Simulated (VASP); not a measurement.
CdF2, 3 atoms in the cell. The structure is tetragonal, space group I4mm (No. 107). The conventional cell has a = 3.810 Å, b = 3.810 Å, c = 5.388 Å, α = 90.00°, β = 90.00°, γ = 90.00°. Cd (site symmetry 4mm) has 8 F at 2.28 to 2.39 Å within 3.0 Å. F (site symmetry 2mm) has 4 Cd at 2.28 to 2.39 Å and 6 F at 2.69 Å within 3.0 Å.  This cell differs from its parent crystal: all Cd atoms moved -0.100 Å, as atom 1 along Cartesian [0 1 0].

* Program: VASP 6.6.1
* Task: single point
* Functional: r2SCAN
* Potentials or basis: VASP PAW PBE potentials, release 64 (Cd_sv_GW, F)
* Cutoff: 770 eV
* k mesh: 8 × 8 × 8
* Occupations: gaussian, width 0.05 eV
* Spin: no spin polarisation
* Dipole correction: no
* Further INCAR settings: ALGO = Normal; EDIFF = 1e-06; NBANDS = 24

Potentials or basis: VASP PAW PBE potentials, release 64 (Cd_sv_GW, F).

Command:

```bash
$ cat potpaw_PBE.64/Cd_sv_GW/POTCAR potpaw_PBE.64/F/POTCAR > POTCAR
$ cp INCAR.step1 INCAR
$ mpirun -np 1 vasp_std > vasp.out
$ cp INCAR.step2 INCAR
$ mpirun -np 1 vasp_std > vasp.out
```

Hardware: 1 thread of Intel(R) Xeon(R) Platinum 8488C (Sapphire Rapids), with other jobs on the host.

Task: Estimate the wall time of this run.

Result: Wall time 4.8 min on 1 thread of Intel(R) Xeon(R) Platinum 8488C (Sapphire Rapids), with other jobs on the host, peak memory 0.29 GiB. Counts: k points 59.
